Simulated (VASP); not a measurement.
Input of a VASP 6.6.1 run:

File INCAR:

```
SYSTEM = P
PREC = Accurate ; ENCUT = 520
EDIFF = 1E-7 ; ISMEAR = 0
SIGMA = 0.05 ; LREAL = .FALSE.
LASPH = .TRUE. ; NELM = 80
ALGO = Normal ; ISIF = 2
LWAVE = .FALSE. ; LCHARG = .TRUE.
GGA = PS ; LELF = .TRUE.
LVHAR = .TRUE. ; NBANDS = 18
```

The input KPOINTS:

```
regular mesh
0
G
  8 1 6
  0 0 0
```

File POSCAR:

```
P
1.0
    3.1529924317      0.0000000000      0.0000000000
    0.0000000000     33.4797572366      0.0000000000
    0.0000000000      0.0000000000      4.0819573385
P
4
Direct
    0.0000000000      0.9696876239      0.5826201324
    0.0000000000      0.0303123761      0.4173798676
    0.5000000000      0.0303123761      0.0826201324
    0.5000000000      0.9696876239      0.9173798676
```

Potentials or basis: VASP PAW PBE potentials, release 64 (P).

Launch:

```sh
$ cat potpaw_PBE.64/P/POTCAR > POTCAR
$ mpirun -np 1 vasp_std > vasp.out
```

Task: Estimate the band gap on the k mesh.

Result: 0.17 eV (least direct gap 0.38 eV).

Task: Estimate the largest force.

Result: 1.902 eV/Å.

Forces on the atoms (eV/Å):
```
P    0.000 -1.118 -1.539
P    0.000  1.118  1.539
P    0.000  1.118 -1.539
P    0.000 -1.118  1.539
```

Caveat: the cell differs from its parent crystal (strain -0.040 along x and y, -0.080 along z); there is no dipole correction, which matters where the two faces differ; the PAW data sets were made with another functional, which shifts forces and pressure a little.

The PBEsol single point behind this (4 atoms in its input) took 3.5 min on one MPI rank of Intel Xeon Platinum 8488C (Sapphire Rapids). The host was shared with other jobs, which can slow a run.
